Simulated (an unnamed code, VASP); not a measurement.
**One calculation of K, two programs**

Contents of INCAR:

```
PREC = Accurate
ENCUT = 520
EDIFF = 1E-7
ISMEAR = -1
SIGMA = 0.1
LREAL = F
LASPH = T
NELM = 100
ALGO = Normal
ISIF = 2
LWAVE = F
LCHARG = F
GGA = PE
ISYM = 0
NBANDS = 20
```

File KPOINTS:

```
Automatic mesh
0
Gamma
  5 5 7
```

Contents of POSCAR:

```
K
1.0
    6.2003871216      0.0000000000      0.0000000000
   -3.1001935608      5.3696927606      0.0000000000
    0.0000000000      0.0000000000      3.6844764004
K
3
Direct
    0.0000000000      0.0000000000      0.0000000000
    0.3333333333      0.6666666667      0.5000000000
    0.6666666667      0.3333333333      0.5000000000
```

Input for the unnamed code:

```yaml
crystal:
  lattice:
    - [6.2003871216, 0.0, 0.0]
    - [-3.1001935608, 5.3696927606, 0.0]
    - [0.0, 0.0, 3.6844764004]
  atoms:
    - { symbol: K, position: [0.0, 0.0, 0.0] }
    - { symbol: K, position: [0.3333333333, 0.6666666667, 0.5] }
    - { symbol: K, position: [0.6666666667, 0.3333333333, 0.5] }
  symmetry: { detect: false }
kpoints:
  mp_grid: { grid: [5, 5, 7] }
  band_path:
    path:
      - [0.0, 0.0, 0.0]
      - [0.5, 0.0, 0.0]
      - [0.3333333333, 0.3333333333, 0.0]
      - [0.0, 0.0, 0.0]
      - [0.0, 0.0, 0.5]
      - [0.5, 0.0, 0.5]
      - [0.3333333333, 0.3333333333, 0.5]
      - [0.0, 0.0, 0.5]
      - [0.5, 0.0, 0.5]
    npoints: 8
scf:
  occupations: { method: fermi_dirac, width: 0.1 }
  mixing: { preconditioner: none }
hamiltonian:
  xc: pbe
  pseudopotentials: { kind: paw }
output:
  forces: true
  stress: true
  eigenvalues: true
  populations: true
```

Alike in both runs: task single point; functional PBE; k mesh 5 × 5 × 7; occupations fermi-dirac, width 0.1 eV; no spin polarisation.

|  | VASP | unnamed code |
| --- | --- | --- |
| version | VASP 6.6.1 | unnamed code |
| potentials or method | VASP PAW PBE potentials, release 64 (K_sv) | PAW with the unnamed code's default frozen-core files, scalar-relativistic |
| plane-wave cutoff (eV) | 520 | 420 |
| valence electrons in the cell | 27 | 27 |

```csv
,VASP,unnamed code,unnamed code less VASP
gap on the k mesh at the Fermi level (eV),none,none,-
pressure (GPa),6.3,6.3,+0.01
```

A gap of «none» marks a metal or a gap that the smearing closes.

How long it took:

- unnamed code: 20 s of wall time on 1 thread of an Arm Neoverse V2, started by `dft run input.yaml --threads 1 --pin off --max-ram 3072MiB --backend cpu --events-out ev --progress --plain --runs-dir out`.

Each time is that of a single run on a host shared with other jobs, which can slow it. A run may also have computed things that aren't shown. The unnamed code was a development build. These times show the scale of the cost.
